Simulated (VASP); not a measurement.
A run of VASP 6.6.1:

INCAR

```
  PREC = Accurate
  ENCUT = 500
  EDIFF = 1E-6
  ISMEAR = 0
  SIGMA = 0.15
  LREAL = F
  LASPH = T
  NELM = 120
  ALGO = Normal
  ISIF = 2
  LWAVE = F
  LCHARG = F
  GGA = PE
  NBANDS = 30
  GGA_COMPAT = F
```

The input KPOINTS:

```
Automatic mesh
0
Gamma
  4 4 4
```

Contents of POSCAR:

```
Ge2Sb2Se
1.0
   -2.0276884876      2.0276884876      8.6650628923
    2.0276884876     -2.0276884876      8.6650628923
    2.0276884876      2.0276884876     -8.6650628923
Ge Sb Se
2 2 1
Direct
    0.3211415311      0.3211415311      0.0000000000
    0.6899355019      0.6899355019      0.0000000000
    0.8508330096      0.8508330096      0.0000000000
    0.1604073118      0.1604073118      0.0000000000
    0.0053796456      0.0053796456      0.0000000000
```

Potentials or basis: VASP PAW PBE potentials, release 64 (Ge_d, Sb, Se).

The run is started by

```sh
$ cat potpaw_PBE.64/Ge_d/POTCAR potpaw_PBE.64/Sb/POTCAR potpaw_PBE.64/Se/POTCAR > POTCAR
$ mpirun -np 1 vasp_std > vasp.out
```

Hardware: 1 thread of Intel Xeon 8481C (shared host).

Estimate the wall time of this run.

Wall time 5 min on 1 thread of Intel Xeon 8481C, on a shared host, peak memory 0.67 GiB. Counts: scf iterations 14, k points 13.
